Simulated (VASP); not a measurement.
A run of VASP 6.6.1 is set up as follows.

File INCAR:

```
SYSTEM = Fe3N2
PREC = Accurate ; ENCUT = 600
EDIFF = 1E-6 ; ISMEAR = 0
SIGMA = 0.15 ; LREAL = .False.
LASPH = .True. ; NELM = 200
ALGO = Normal ; ISIF = 2
LWAVE = .False. ; LCHARG = .True.
ISPIN = 2 ; MAGMOM = 4 4 4 0 0
LORBIT = 11 ; LMAXMIX = 4
GGA = PE ; LELF = .True.
LVHAR = .True. ; NBANDS = 29
GGA_COMPAT = .False.
```

KPOINTS

```
Automatic mesh
0
Gamma
  4 4 3
  0 0 0
```

File POSCAR:

```
Fe3N2
1.0
    3.3635494539      0.0000000000      0.0000000000
    0.0000000000      3.3635494539      0.0000000000
    0.0000000000      0.0000000000      4.6993921129
Fe N
3 2
Direct
    0.5000000000      0.0000000000      0.9711235925
    0.0000000000      0.5000000000      0.9711235925
    0.0000000000      0.0000000000      0.3805344646
    0.0000000000      0.0000000000      0.7774933504
    0.5000000000      0.5000000000      0.1697249201
```

Potentials or basis: VASP PAW PBE potentials, release 64 (Fe, N).

Launch:

```sh
$ cat potpaw_PBE.64/Fe/POTCAR potpaw_PBE.64/N/POTCAR > POTCAR
$ mpirun -np 1 vasp_std > vasp.out
```

What does it give for the site moments?

Fe +0.41, +2.99 (each value once); N -0.01, +0.06 μB.

Predict the pressure.

1.5 GPa.

Estimate the net moment.

3.93 μB per cell.

Forces in eV/Å, atoms in the order of the input:
```
Fe   0.000  0.000 -0.021
Fe   0.000  0.000 -0.021
Fe   0.000  0.000 -0.034
N    0.000  0.000 -0.056
N    0.000  0.000  0.132
```

Caveat: the k points lie up to 0.47 Å⁻¹ apart; the run started ferromagnetic, and an antiferromagnetic order may lie lower in energy.

Timing: the PBE single point behind this (5 atoms in its input) took 50 s of wall time on one MPI rank of Intel Xeon (Emerald Rapids). The host was shared with other jobs, which can slow a run.
